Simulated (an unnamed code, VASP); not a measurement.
## Two plane-wave programs on MgO

Contents of INCAR:

```
SYSTEM = MgO
ALGO = Normal
DIPOL = 0.5 0.5 0.500
EDIFF = 1E-6
ENCUT = 520
GGA_COMPAT = .FALSE.
IDIPOL = 3
ISIF = 2
ISMEAR = 0
LASPH = .TRUE.
LCHARG = .TRUE.
LDIPOL = .TRUE.
LELF = .TRUE.
LREAL = .FALSE.
LVACPOTAV = .TRUE.
LVHAR = .TRUE.
LWAVE = .FALSE.
NBANDS = 11
NELM = 120
NELMDL = -8
PREC = Accurate
SIGMA = 0.02
```

Contents of KPOINTS:

```
k-points
0
G
  9 9 1
  0 0 0
```

POSCAR

```
MgO
1.0
    3.2500000000      0.0000000000      0.0000000000
   -1.6250000000      2.8145825623      0.0000000000
    0.0000000000      0.0000000000     28.0000000000
Mg O
1 1
Direct
    0.3333333333      0.6666666667      0.5025535714
    0.6666666667      0.3333333333      0.4974464286
```

Input for the unnamed code:

```yaml
crystal:
  lattice:
    - [3.25, 0.0, 0.0]
    - [-1.625, 2.8145825623, 0.0]
    - [0.0, 0.0, 28.0]
  atoms:
    - { symbol: Mg, position: [0.3333333333, 0.6666666667, 0.5025535714] }
    - { symbol: O, position: [0.6666666667, 0.3333333333, 0.4974464286] }
  periodic: [true, true, false]
basis:
  ecutwfc: 420
kpoints:
  mp_grid: { grid: [9, 9, 1] }
hamiltonian:
  xc: lda
scf:
  occupations: { method: gaussian, width: 0.02 }
output:
  forces: true
  stress: true
  eigenvalues: true
```

Alike in both runs: task single point; functional LDA; k mesh 9 × 9 × 1; occupations gaussian, width 0.02 eV; no spin polarisation.

|  | VASP | unnamed code |
| --- | --- | --- |
| version | VASP 6.6.1 | unnamed code |
| potentials or method | VASP PAW LDA potentials, release 64 (Mg, O), cutoff 520 eV | scalar-relativistic, plane waves, PAW |
| valence electrons in the cell | 8 | 16 |

|  | VASP | unnamed code | unnamed code less VASP |
| --- | --- | --- | --- |
| gap on the k mesh at the Fermi level (eV) | 3.26 | 3.27 | +0.009 |
| least direct gap on the mesh (eV) | 3.54 | 3.55 | +0.005 |
| rms of the force components (eV/Å) | 0.428 | 0.421 | -0.0077 |

LDA's correlation is that of Perdew and Zunger in VASP and of Perdew and Wang (1992) in the unnamed code. Atom by atom the forces differ by 0.008 eV/Å (rms over components). VASP's potentials hold 8 valence electrons a cell and the unnamed code's 16, so a difference there can come from the potentials and not from the codes.

How long it took:

- unnamed code: 0.7 s of wall time on 4 threads of an Intel Xeon 6975P-C (Granite Rapids), started by `dft run input.yaml --threads 4 --pin off --max-ram 12288MiB --backend cpu --events-out ev --progress --plain --runs-dir out`.

Each time is that of a single run on a shared host, so it is rough. A run may also have computed things that aren't shown. The unnamed code was a development build.
